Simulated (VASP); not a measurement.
Here is a VASP 6.6.1 calculation.

Contents of INCAR:

```
SYSTEM = GaAs
PREC = Accurate ; ENCUT = 400
EDIFF = 1E-8 ; ISMEAR = 0
SIGMA = 0.01 ; LREAL = .False.
LASPH = .True. ; NELM = 120
ALGO = Normal ; ISIF = 2
LWAVE = .False. ; LCHARG = .False.
GGA = CA ; LEFG = .True.
NBANDS = 16 ; GGA_COMPAT = .False.
```

File KPOINTS:

```
Automatic mesh
0
Gamma
  12 12 12
  0 0 0
```

File POSCAR:

```
GaAs
1.0
    0.0000000000      2.8194337500      2.8406325000
    2.8194337500      0.0000000000      2.8406325000
    2.8194337500      2.8194337500      0.0000000000
Ga As
1 1
Direct
    0.0000000000      0.0000000000      0.0000000000
    0.2500000000      0.2500000000      0.2500000000
```

Potentials or basis: VASP PAW LDA potentials, release 64 (Ga_d, As).

Command:

```sh
$ cat potpaw_LDA.64/Ga_d/POTCAR potpaw_LDA.64/As/POTCAR > POTCAR
$ mpirun -np 1 vasp_std > vasp.out
```

Q: What does it give for the band gap on the k mesh?

A: 0.32 eV.

Q: Predict the pressure.

A: -1.8 GPa.

Stress tensor (GPa, compression positive):
```
-1.60  0.00  0.00
 0.00 -1.60  0.00
 0.00  0.00 -2.08
```

Caveat: semilocal functionals underestimate gaps, and a narrow one can read as zero; without QUAD_EFG the Cq values of the log hold for a quadrupole moment of 1 mb, not for the nuclei.

Run time: the VASP run behind this (2 atoms in its input) took 66 s (wall time) on one MPI rank of Intel Xeon 8481C. The host was shared with other jobs, which can slow a run.
